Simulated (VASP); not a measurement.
# Cu: relaxation of cell and atoms with PBE

Cu:

```
CELL_PARAMETERS angstrom
-1.44229 1.44229 1.44229
1.44229 -1.44229 1.44229
1.44229 1.44229 -1.44229
ATOMIC_POSITIONS crystal
Cu 0.00000 0.00000 0.00000
```

This isn't the form of Cu at room conditions, which is fcc.

* Program: VASP 6.6.1
* Task: relaxation of cell and atoms
* Functional: PBE
* Potentials or basis: VASP PAW PBE potentials, release 64 (Cu)
* Cutoff: 600 eV
* k mesh: 28 × 28 × 28
* Occupations: fermi-dirac, width 0.15 eV
* Spin: no spin polarisation
* Dipole correction: no
* Further INCAR settings: ALGO = Fast; EDIFF = 1e-06; IBRION = 2; EDIFFG = -0.001; NSW = 80; ISIF = 3

```yaml
Relaxed_volume: 12.06 Å³/atom
Relaxed_cell: a = 2.502 Å, b = 2.502 Å, c = 2.502 Å, α = 109.47°, β = 109.47°, γ = 109.47°
Space_group_after_relaxing_to_0.1_Å: Im-3m (No. 229)
Energy_gained_by_relaxing: 0.1 meV/atom
Ionic_steps: 11
Pressure_after_relaxing: 0.0 GPa
Band_gap_on_the_k_mesh: zero (an odd number of electrons rules out a gap without spin polarisation)
```

The path:
```
step  energy change (eV)  largest force (eV/Å)  pressure (GPa)  volume (Å³)
   1              0.0000                0.0000            1.27        12.00
   2              0.0002                0.0000           -1.30        12.17
   3             -0.0001                0.0000           -0.05        12.07
   4             -0.0001                0.0000            0.39        12.06
   5             -0.0001                0.0000           -0.54        12.08
   6             -0.0001                0.0000           -0.06        12.07
   7             -0.0001                0.0000            0.72        12.07
   8             -0.0001                0.0000           -0.76        12.07
   9             -0.0001                0.0000            0.34        12.07
  10             -0.0001                0.0000           -0.21        12.07
  11             -0.0001                0.0000            0.01        12.06
```

Final structure:
```cif
data_structure
_symmetry_space_group_name_H-M 'P 1'
_symmetry_Int_Tables_number 1
_cell_length_a 2.5024
_cell_length_b 2.5024
_cell_length_c 2.5024
_cell_angle_alpha 109.471
_cell_angle_beta 109.471
_cell_angle_gamma 109.471
_cell_volume 12.06
loop_
_atom_site_label
_atom_site_type_symbol
_atom_site_fract_x
_atom_site_fract_y
_atom_site_fract_z
_atom_site_occupancy
Cu1 Cu 0.00000 0.00000 0.00000 1
```

Levels at points of the mesh, in eV from the Fermi level:
```csv
k point,band 4,band 5,band 6,band 7,band 8,band 9
"(0.00, 0.00, 0.00)",-3.04,-2.06,-2.06,24.86,24.86,24.86
"(0.50, 0.00, 0.00)",-1.96,-1.36,-0.53,4.23,17.29,17.32
"(0.50, 0.50, 0.50)",-1.52,-1.52,8.10,8.10,8.10,13.44
```

Run time: 2.1 min on 1 thread of Intel(R) Xeon(R) 6975P-C (Granite Rapids), with other jobs on the host, peak memory 0.22 GiB.
